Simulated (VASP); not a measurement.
A run of VASP 6.6.1:

File INCAR:

```
SYSTEM = BaTiO3
ALGO     = Normal         ! electronic algorithm
EDIFF    = 1E-6           ! SCF threshold, eV
ENCUT    = 1340           ! plane-wave cutoff, eV
GGA      = CA             ! functional
GGA_COMPAT= .False.      
ISIF     = 2              ! what is computed and relaxed
ISMEAR   = 0              ! smearing method
LASPH    = .True.         ! aspherical terms in the spheres
LCHARG   = .True.         ! write CHGCAR
LELF     = .True.         ! ELF
LREAL    = .False.        ! projectors in reciprocal space
LVHAR    = .True.       
LWAVE    = .False.        ! write WAVECAR
NBANDS   = 28             ! bands
NELM     = 120            ! most SCF steps
PREC     = Accurate       ! precision mode
SIGMA    = 0.1            ! smearing width, eV
```

File KPOINTS:

```
k-points
0
Gamma
  6 6 6
  0 0 0
```

POSCAR

```
BaTiO3
1.0
    3.9998000000      0.0000000000      0.0000000000
    0.0000000000      3.9998000000      0.0000000000
    0.0000000000      0.0000000000      4.0180000000
Ba Ti O
1 1 3
Direct
    0.0000000000      0.0000000000      0.0000000000
    0.5000000000      0.5000000000      0.4900000000
    0.0000000000      0.5000000000      0.5170000000
    0.5000000000      0.0000000000      0.5170000000
    0.5000000000      0.5000000000      0.0190000000
```

Potentials or basis: VASP PAW LDA potentials, release 64 (Ba_sv, Ti_sv, O_h).

The run is started by

```sh
$ cat potpaw_LDA.64/Ba_sv/POTCAR potpaw_LDA.64/Ti_sv/POTCAR potpaw_LDA.64/O_h/POTCAR > POTCAR
$ mpirun -np 1 vasp_std > vasp.out
```

Hardware: 1 thread of Intel(R) Xeon(R) Platinum 8375C CPU @ 2.90GHz (Ice Lake) (shared host).

Q: How long does it take, and how much memory?

A: Run time: 3.8 min on 1 thread of Intel(R) Xeon(R) Platinum 8375C CPU @ 2.90GHz (Ice Lake) (shared host), peak memory 0.49 GiB. Counts: scf iterations 16, k points 40.
